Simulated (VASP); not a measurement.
Wanted: the native input for a VASP 6.6.1 run.

| Property | Result |
| --- | --- |
| Task | relaxation of cell and atoms |
| Functional | PBE |
| Potentials or basis | VASP PAW PBE potentials, release 64 (Ni, O) |
| Cutoff | 600 eV |
| k mesh | 6 × 6 × 4 |
| Occupations | gaussian, width 0.1 eV |
| Spin | no spin polarisation |
| Dipole correction | no |
| Further INCAR settings | ALGO = Normal; EDIFF = 1e-07; IBRION = 2; EDIFFG = -0.04; NSW = 90; ISIF = 3 |

The structure of NiO lies in POSCAR:

```
NiO
1.0
    3.4253685993      0.0000000000      0.0000000000
    0.0000000000      2.6459063291      0.0000000000
   -0.0533217743      0.0000000000      5.0038205324
Ni O
2 2
Direct
    0.0000000000      0.0000000000      0.0000000000
    0.0000000000      0.0000000000      0.5000000000
    0.8295059745      0.5000000000      0.2488150590
    0.1704940255      0.5000000000      0.7511849410
```

The input as run:

INCAR

```
PREC = Accurate
ENCUT = 600
EDIFF = 1E-7
ISMEAR = 0
SIGMA = 0.1
LREAL = False
LASPH = True
NELM = 80
ALGO = Normal
ISIF = 3
LWAVE = False
LCHARG = False
GGA = PE
IBRION = 2
NSW = 90
EDIFFG = -0.04
```

KPOINTS

```
Automatic mesh
0
Gamma
  6 6 4
```

Potentials or basis: VASP PAW PBE potentials, release 64 (Ni, O).

Command:

```sh
$ cat potpaw_PBE.64/Ni/POTCAR potpaw_PBE.64/O/POTCAR > POTCAR
$ mpirun -np 1 vasp_std > vasp.out
```

Results of the run:

```
Relaxed volume                         : 11.47 Å³/atom
Relaxed cell                           : a = 3.506 Å, b = 2.646 Å, c = 4.944 Å, α = 90.00°, β = 90.47°, γ = 90.00°
Space group after relaxing (to 0.05 Å) : P2/m (No. 10)
Energy gained by relaxing              : 1.2 meV/atom
Ionic steps                            : 9
Pressure after relaxing                : 0.4 GPa
Largest force after relaxing           : 0.006 eV/Å
Band gap on the k mesh                 : zero (band 16 reaches 4.87 eV, above the bottom of band 17 at 4.79 eV)
```

Caveat: the k points lie up to 0.40 Å⁻¹ apart in the final cell; the run has no spin polarisation; semilocal functionals often make such compounds metallic where correlation or magnetic order opens a gap, which also shifts bond lengths.

Wall time 10 min on 1 thread of AMD EPYC 7R13 Processor (Zen 3), on a shared host, peak memory 0.17 GiB.
